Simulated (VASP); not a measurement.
# V (Im-3m) in VASP: single point with PBEsol

Aim: the single point of V with PBEsol.

Program: VASP 6.6.1. These are calculated values, not measurements. Logs are shortened: lines on timing, memory, paths and dates and some standing lists are left out, and cuts for length are marked.

**1. The cell of the first run**

It takes space group Im-3m (No. 229, cubic). The conventional cell has a = 2.959 Å, b = 2.959 Å, c = 2.959 Å, α = 90.00°, β = 90.00°, γ = 90.00°. V (site symmetry m-3m) has 14 V at 2.56 to 2.96 Å within 3.4 Å.

**2. Single point, PBEsol**

Input file INCAR:

```
ALGO     = Normal         # electronic algorithm
EDIFF    = 1E-6           # SCF threshold, eV
ENCUT    = 500            # plane-wave cutoff, eV
GGA      = PS             # functional
GGA_COMPAT= F            
ISIF     = 2              # what is computed and relaxed
ISMEAR   = 0              # smearing method
LASPH    = T              # aspherical terms in the spheres
LCHARG   = F              # write CHGCAR
LREAL    = F              # projectors in reciprocal space
LWAVE    = F              # write WAVECAR
NBANDS   = 12             # bands
NELM     = 120            # most SCF steps
PREC     = Accurate       # precision mode
SIGMA    = 0.1            # smearing width, eV
```

Input file KPOINTS:

```
k-points
0
Gamma
  20 20 20
```

Input file POSCAR:

```
V
1.0
   -1.4795875651      1.4795875651      1.4795875651
    1.4795875651     -1.4795875651      1.4795875651
    1.4795875651      1.4795875651     -1.4795875651
V
1
Direct
    0.0000000000      0.0000000000      0.0000000000
```

Potentials or basis: VASP PAW PBE potentials, release 64 (V_sv).

Run with:

```console
> cat potpaw_PBE.64/V_sv/POTCAR > POTCAR
> mpirun -np 1 vasp_std > vasp.out
```

OUTCAR:

```text
EDIFF = 1E-6
   ENCUT = 500
   GGA = PS
   ISIF = 2
   ISMEAR = 0
   LASPH = T
   LREAL = F
   NELM = 120
   PREC = Accurate

 ion  position               nearest neighbor table
   1  0.000  0.000  0.000-

  LATTYP: Found a body centered cubic cell.
 ALAT       =     2.9591751302

  Lattice vectors:

 A1 = (  -1.4795875651,   1.4795875651,   1.4795875651)
 A2 = (   1.4795875651,  -1.4795875651,   1.4795875651)
 A3 = (   1.4795875651,   1.4795875651,  -1.4795875651)

Analysis of symmetry for initial positions (statically):
=====================================================================
 Subroutine PRICEL returns:
 Original cell was already a primitive cell.

 Routine SETGRP: Setting up the symmetry group for a
 body centered cubic supercell.

 Subroutine GETGRP returns: Found 48 space group operations
 (whereof 48 operations were pure point group operations)
 out of a pool of 48 trial point group operations.

The static configuration has the point symmetry O_h .

Analysis of symmetry for dynamics (positions and initial velocities):
=====================================================================
 Subroutine PRICEL returns:
 Original cell was already a primitive cell.

 Routine SETGRP: Setting up the symmetry group for a
 body centered cubic supercell.

 Subroutine GETGRP returns: Found 48 space group operations
 (whereof 48 operations were pure point group operations)
 out of a pool of 48 trial point group operations.

The dynamic configuration has the point symmetry O_h .

 Subroutine INISYM returns: Found 48 space group operations
 (whereof 48 operations are pure point group operations),
 and found     1 'primitive' translations

----------------------------------------------------------------------------------------

                                     Primitive cell

  volume of cell :      12.9563

  direct lattice vectors                    reciprocal lattice vectors
    -1.479587565  1.479587565  1.479587565     0.000000000  0.337932010  0.337932010
     1.479587565 -1.479587565  1.479587565     0.337932010  0.000000000  0.337932010
     1.479587565  1.479587565 -1.479587565     0.337932010  0.337932010  0.000000000

  length of vectors
     2.562720837  2.562720837  2.562720837     0.477908032  0.477908032  0.477908032

  position of ions in fractional coordinates (direct lattice)
     0.000000000  0.000000000  0.000000000

  ion indices of the primitive-cell ions
   primitive index   ion index
                 1           1

----------------------------------------------------------------------------------------

 KPOINTS: k-points

Automatic generation of k-mesh.
 Grid dimensions read from file:
 generate k-points for:   20   20   20

 Generating k-lattice:

  Cartesian coordinates                     Fractional coordinates (reciprocal lattice)
     0.000000000  0.016896601  0.016896601     0.050000000  0.000000000  0.000000000
     0.016896601  0.000000000  0.016896601     0.000000000  0.050000000  0.000000000
     0.016896601  0.016896601  0.000000000     0.000000000  0.000000000  0.050000000

  Length of vectors
     0.023895402  0.023895402  0.023895402

  Shift w.r.t. Gamma in fractional coordinates (k-lattice)
     0.000000000  0.000000000  0.000000000

 Subroutine IBZKPT returns following result:
 ===========================================

 Found    256 irreducible k-points:

 Following reciprocal coordinates:
            Coordinates               Weight
  0.000000  0.000000  0.000000      1.000000
  0.050000  0.000000  0.000000     12.000000
  0.100000  0.000000  0.000000     12.000000
  0.150000  0.000000  0.000000     12.000000
  0.200000  0.000000  0.000000     12.000000
  0.250000  0.000000  0.000000     12.000000
[... 16 lines left out ...]
  0.200000  0.100000  0.000000     48.000000
  0.250000  0.100000  0.000000     48.000000
 [... further k-points ...]
   k-points           NKPTS =    256   k-points in BZ     NKDIM =    256   number of bands    NBANDS=     12
   number of dos      NEDOS =    301   number of ions     NIONS =      1
   total plane-waves  NPLWV =   8000
   dimension x,y,z NGX =    20 NGY =   20 NGZ =   20
   dimension x,y,z NGXF=    40 NGYF=   40 NGZF=   40
   ions per type =               1
   NGX,Y,Z   is equivalent  to a cutoff of  12.97, 12.97, 12.97 a.u.
   NGXF,Y,Z  is equivalent  to a cutoff of  25.95, 25.95, 25.95 a.u.
 SYSTEM =  unknown system
   PREC   = accura    normal or accurate (medium, high low for compatibility)
   ISTART =      0    job   : 0-new  1-cont  2-samecut
   ICHARG =      2    charge: 1-file 2-atom 10-const
   ISPIN  =      1    spin polarized calculation?
   LNONCOLLINEAR =      F non collinear calculations
   LSORBIT =      F    spin-orbit coupling
   LASPH  =      T    aspherical Exc in radial PAW
   ENCUT  =  500.0 eV  36.75 Ry    6.06 a.u.   4.67  4.67  4.67*2*pi/ulx,y,z
   NELM   =    120;   NELMIN=  2; NELMDL= -5     # of ELM steps
   EDIFF  = 0.1E-05   stopping-criterion for ELM
   LREAL  =      F    real-space projection
   EDIFFG = 0.1E-04   stopping-criterion for IOM
   NSW    =      0    number of steps for IOM
   IBRION =     -1    ionic relax: 0-MD 1-quasi-New 2-CG
   NFREE  =      0    steps in history (QN), initial steepest desc. (CG)
   ISIF   =      2    stress and relaxation
   ISYM   =      2    0-nonsym 1-usesym 2-fastsym
   POTIM  = 0.5000    time-step for ionic-motion
   TEBEG  =    0.0;   TEEND  =   0.0 temperature during run
   PSTRESS=    0.0 pullay stress
   NELECT =      13.0000    total number of electrons
   NUPDOWN=      -1.0000    fix difference up-down
   EMIN   =  10.00;   EMAX   =-10.00  energy-range for DOS
   EFERMI =   0.00;   METHOD = LEGACY
   ISMEAR =     0;   SIGMA  =   0.10  broadening in eV -4-tet -1-fermi 0-gaus
   EFERMI_NEDOS =   21; number of points for ismear=-14 and -15
   IALGO  =     38    algorithm
   IMIX   =      4    mixing-type and parameters
     AMIX     =   0.40;   BMIX     =  1.00
     AMIX_MAG =   1.60;   BMIX_MAG =  1.00
  volume/ion in A,a.u.               =      12.96        87.43
  Fermi-wavevector in a.u.,A,eV,Ry     =   1.638936  3.097140 36.546753  2.686111
  Thomas-Fermi vector in A             =   2.729825
   LORBIT       =      0    0 simple, 1 ext, 2 COOP (PROOUT), +10 PAW based schemes
   GGA     = PS    functional components
   LHFCALC =     F    Hartree Fock is set to
   AEXX    =    0.0000 exact exchange contribution
   IVDW    =     0    specifies the selected vdW correction
   LEPSILON=     F    determine dielectric tensor
   LRPA    =     F    only Hartree local field effects (RPA)
 non-spin polarized calculation
 Gauss-broadening in eV      SIGMA  =   0.10
  energy-cutoff  :      500.00
  volume of cell :       12.96
 maximum number of plane-waves:       370
   NGX =  9   NGY =  9   NGZ =  9

 number of electron      13.0000002 magnetization

 Free energy of the ion-electron system (eV)
  ---------------------------------------------------
  ext. energy  EPLUGINS =         0.00000000
  ---------------------------------------------------
  free energy    TOTEN  =        -9.63911210 eV

  energy without entropy =       -9.63067783  energy(sigma->0) =       -9.63489496

 E-fermi :  10.0470     XC(G=0): -13.2734

 val. band max:       10.0443807179   @ k =   0.3000   0.0000   0.0000
 cond. band min:      10.0588407739   @ k =  -0.3500   0.4500   0.1500
 fundamental gap:      0.0144600560
 Fermi energy:        10.0469781202

 k-point     1 :       0.0000    0.0000    0.0000
  band No.  band energies     occupation
      1     -53.3826      2.00000
      2     -26.7159      2.00000
      3     -26.7159      2.00000
      4     -26.7159      2.00000
      5       3.3730      2.00000
      6      10.4692      0.00000
      7      10.4692      0.00000
      8      10.4692      0.00000
      9      12.5742      0.00000
     10      12.5742      0.00000
     11      30.8439      0.00000
     12      30.8439      0.00000

 k-point     2 :       0.0500    0.0000    0.0000
  band No.  band energies     occupation
      1     -53.3769      2.00000
      2     -26.7424      2.00000
      3     -26.7239      2.00000
      4     -26.7161      2.00000
      5       3.4784      2.00000
      6      10.4230      0.00000
      7      10.4600      0.00000
      8      10.5457      0.00000
      9      12.5194      0.00000
     10      12.5770      0.00000
     11      30.6851      0.00000
     12      30.8379      0.00000

 k-point     3 :       0.1000    0.0000    0.0000
  band No.  band energies     occupation
      1     -53.3605      2.00000
      2     -26.8188      2.00000
      3     -26.7470      2.00000
      4     -26.7167      2.00000
      5       3.7871      2.00000
      6      10.2911      0.00055
      7      10.4201      0.00000
      8      10.7713      0.00000
      9      12.3861      0.00000
     10      12.5870      0.00000
     11      30.1947      0.00000
     12      30.7546      0.00000

 k-point     4 :       0.1500    0.0000    0.0000
  band No.  band energies     occupation
      1     -53.3349      2.00000
      2     -26.9366      2.00000
      3     -26.7828      2.00000
      4     -26.7177      2.00000
      5       4.2752      2.00000
      6      10.0920      0.52463
      7      10.3223      0.00010
      8      11.1345      0.00000
      9      12.2530      0.00000
     10      12.6076      0.00000
     11      29.3449      0.00000
     12      30.4416      0.00000

 k-point     5 :       0.2000    0.0000    0.0000
  band No.  band energies     occupation
      1     -53.3024      2.00000
      2     -27.0831      2.00000
      3     -26.8278      2.00000
      4     -26.7190      2.00000
      5       4.8971      2.00000
      6       9.8509      1.99444
      7      10.1642      0.09740
      8      11.6152      0.00000
      9      12.1962      0.00000
     10      12.6427      0.00000
     11      28.1453      0.00000
     12      29.8181      0.00000
[... 228 lines left out ...]
      1     -53.3204      2.00000
      2     -26.9998      2.00000
      3     -26.7826      2.00000
      4     -26.7412      2.00000
      5       4.5577      2.00000
      6      10.0597      0.85668
      7      10.1391      0.19242
      8      11.3991      0.00000
      9      12.1342      0.00000
     10      12.6793      0.00000
     11      29.0736      0.00000
     12      30.0175      0.00000

 k-point    22 :       0.1500    0.1000    0.0000
  band No.  band energies     occupation
      1     -53.2895      2.00000
      2     -27.1310      2.00000
      3     -26.8262      2.00000
      4     -26.7490      2.00000
      5       5.1643      2.00000
      6       9.8403      1.99654
      7       9.9504      1.82783
      8      11.9031      0.00000
      9      12.0609      0.00000
     10      12.7551      0.00000
     11      28.0910      0.00000
     12      29.1886      0.00000

 k-point    23 :       0.2000    0.1000    0.0000
  band No.  band energies     occupation
      1     -53.2550      2.00000
      2     -27.2723      2.00000
      3     -26.8810      2.00000
      4     -26.7531      2.00000
      5       5.8315      2.00000
      6       9.5837      2.00000
      7       9.7933      1.99967
      8      12.0773      0.00000
      9      12.5016      0.00000
     10      12.8384      0.00000
     11      26.7374      0.00000
     12      28.3402      0.00000

 k-point    24 :       0.2500    0.1000    0.0000
  band No.  band energies     occupation
      1     -53.2203      2.00000
      2     -27.4106      2.00000
      3     -26.9378      2.00000
      4     -26.7560      2.00000
      5       6.4348      2.00000
      6       9.3437      2.00000
      7       9.7647      1.99993
      8      12.1829      0.00000
      9      12.8862      0.00000
     10      13.1825      0.00000
     11      25.1698      0.00000
     12      27.5564      0.00000

 [... further k-points ...]
[... 5 lines left out ...]
  --------------------------------------------------------------------------------------
  -------------------------------------------------------------------------------------
  Total        0.0023080      0.0023080      0.0023080     -0.0000000     -0.0000000     -0.0000000
  in kB        0.2854032      0.2854032      0.2854032     -0.0000000     -0.0000000     -0.0000000
  external PRESSURE =       0.2854032 kB  Pullay stress =       0.0000000 kB

 VOLUME and BASIS-vectors are now :
 -----------------------------------------------------------------------------
  energy-cutoff  :      500.00
  volume of cell :       12.96
      direct lattice vectors                 reciprocal lattice vectors
    -1.479587565  1.479587565  1.479587565     0.000000000  0.337932010  0.337932010
     1.479587565 -1.479587565  1.479587565     0.337932010  0.000000000  0.337932010
     1.479587565  1.479587565 -1.479587565     0.337932010  0.337932010  0.000000000

 POSITION                                       TOTAL-FORCE (eV/Angst)
 -----------------------------------------------------------------------------------
      0.00000      0.00000      0.00000         0.000000      0.000000      0.000000
 -----------------------------------------------------------------------------------
    total drift:                                0.000000     -0.000000      0.000000

  FREE ENERGIE OF THE ION-ELECTRON SYSTEM (eV)
  ---------------------------------------------------
  free  energy   TOTEN  =        -9.6391121005 eV

  energy  without entropy=       -9.6306778288  energy(sigma->0) =       -9.63489496
```

Run time: 28 s. Hardware: 1 thread of Intel Xeon 8481C, shared host; peak memory 0.15 GiB.

What came out:

| Quantity | Value |
| --- | --- |
| Free energy | -9.6391 eV |
| Pressure | 0.0 GPa |
| Band gap on the k mesh | zero (an odd number of electrons rules out a gap without spin polarisation) |

Caveat: the PAW data sets were made with another functional, which shifts forces and pressure a little.
